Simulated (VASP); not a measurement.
The system is HgTe.

```xyz
6
Lattice="4.6554 0.0000 0.0000 -2.3277 4.0317 0.0000 0.0000 0.0000 10.4232" Properties=species:S:1:pos:R:3 pbc="T T T"
Hg    0.7359    1.2746    0.0000
Hg   -1.5918    2.7571    6.9488
Hg    3.1837    0.0000    3.4744
Te    1.1303    1.9577    5.2116
Te   -1.1974    2.0740    1.7372
Te    2.3949    0.0000    8.6860
```

```yaml
Program: VASP 6.6.1
Task: relaxation of cell and atoms
Functional: PBE
Potentials_or_basis: VASP PAW PBE potentials, release 64 (Hg, Te)
Cutoff: 600 eV
k_mesh: 3 × 3 × 2
Occupations: gaussian, width 0.02 eV
Spin: no spin polarisation
```

At the start: pressure 1.5 GPa; volume 32.61 Å³/atom.

Q: How do energy, volume and symmetry change on relaxing?

A: Over 49 steps the energy falls by 11.6 meV/atom and the volume is 35.13 Å³/atom (+7.7 %); space group P3_121 (No. 152, to 0.05 Å).

Step by step:
```csv
step,energy change (eV),largest force (eV/Å),pressure (GPa),volume (Å³)
1,0.0000,0.1761,1.46,195.64
3,-0.0375,0.0889,-0.10,202.94
5,-0.0601,0.0520,0.02,203.94
7,-0.0615,0.0398,0.07,204.23
9,-0.0626,0.0635,-0.25,207.41
11,-0.0630,0.0524,-0.16,206.73
13,-0.0644,0.0406,-0.05,207.56
15,-0.0646,0.0441,-0.05,207.90
17,-0.0648,0.0418,-0.01,207.70
19,-0.0653,0.0361,0.20,206.31
21,-0.0654,0.0291,0.14,206.65
23,-0.0661,0.0216,0.10,206.66
25,-0.0664,0.0234,0.05,206.68
27,-0.0667,0.0284,0.01,207.25
29,-0.0668,0.0328,-0.09,208.14
31,-0.0672,0.0267,-0.04,208.55
33,-0.0673,0.0287,-0.04,208.69
35,-0.0675,0.0246,0.05,208.28
37,-0.0678,0.0212,0.02,208.43
39,-0.0681,0.0271,-0.05,208.75
41,-0.0683,0.0244,0.01,208.48
43,-0.0684,0.0229,0.03,208.50
45,-0.0691,0.0164,0.03,209.28
47,-0.0690,0.0071,0.00,212.43
49,-0.0696,0.0054,0.01,210.78
```

Final structure:
```yaml
crystal:
  lattice:
    - [4.87173, 0.00000, 0.00000]
    - [-2.43587, 4.21904, 0.00000]
    - [0.00000, 0.00000, 10.25495]
  atoms:
    - { symbol: Hg, position: [0.29469, 0.29469, 0.00000] }
    - { symbol: Hg, position: [0.00000, 0.70531, 0.66667] }
    - { symbol: Hg, position: [0.70531, 0.00000, 0.33333] }
    - { symbol: Te, position: [0.49920, 0.49920, 0.50000] }
    - { symbol: Te, position: [0.00000, 0.50080, 0.16667] }
    - { symbol: Te, position: [0.50080, 0.00000, 0.83333] }
```

Caveat: the k points lie up to 0.50 Å⁻¹ apart in the final cell.

The PBE cell relaxation behind this (6 atoms in its input) took 27 min of wall time on one MPI rank of Intel Xeon Platinum 8488C (Sapphire Rapids). Launch command: `mpirun -np 1 vasp_std > vasp.out`. The host was shared with other jobs.
